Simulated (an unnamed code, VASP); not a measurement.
## Two plane-wave programs on Al3Ni2

```
Ni Al
1.0
     3.96739    0.00000    0.00000
    -1.98369    3.43586    0.00000
     0.00000    0.00000    4.84810
Ni Al
2 3
Direct
  0.66667 0.33333 0.85343
  0.33333 0.66667 0.14657
  0.66667 0.33333 0.35192
  0.33333 0.66667 0.64808
  0.00000 0.00000 0.00000
```

Alike in both runs: task single point; functional PBEsol; k mesh 8 × 8 × 6; occupations fermi-dirac, width 0.05 eV; collinear spin.

```csv
,VASP,unnamed code
version,VASP 6.6.1,unnamed code
potentials or method,"VASP PAW PBE potentials, release 64 (Ni, Al)",unnamed-code PAW
plane-wave cutoff (eV),520,420
valence electrons in the cell,29,45
```

|  | VASP | unnamed code | unnamed code less VASP |
| --- | --- | --- | --- |
| gap on the k mesh at the Fermi level (eV) | none | none | - |
| pressure (GPa) | 3.1 | 3.0 | -0.16 |
| traceless stress, the component that is largest in VASP (GPa) | -0.11 | -0.14 | -0.031 |
| rms of the force components (eV/Å) | 0.017 | 0.020 | +0.0029 |
| net moment per atom (μB) | 0.00 | 0.00 | 0.000 |

VASP's potentials were made for PBE, not for PBEsol. Atom by atom the forces differ by 0.005 eV/Å (rms over components). A gap of «none» marks a metal or a gap that the smearing closes. With one functional, cell and mesh, what is left measures potentials, basis and numerics. VASP's potentials hold 29 valence electrons a cell and the unnamed code's 45, so a difference there can come from the potentials and not from the codes.

Run times:

|  | VASP | unnamed code |
| --- | --- | --- |
| wall time | not given | 12 s |
| run on | 1 core | 1 thread |
| processor | AMD EPYC 7R13 | Intel Xeon at 2.3 GHz |
| launch command | `mpirun -np 1 vasp_std > vasp.out` | `dft run input.yaml --threads 1 --pin off --max-ram 3584MiB --backend cpu --events-out ev --progress --plain --runs-dir out` |

Each run was timed once on a shared host, so it is rough. A time includes anything else that the run computed. The unnamed code was a development build.
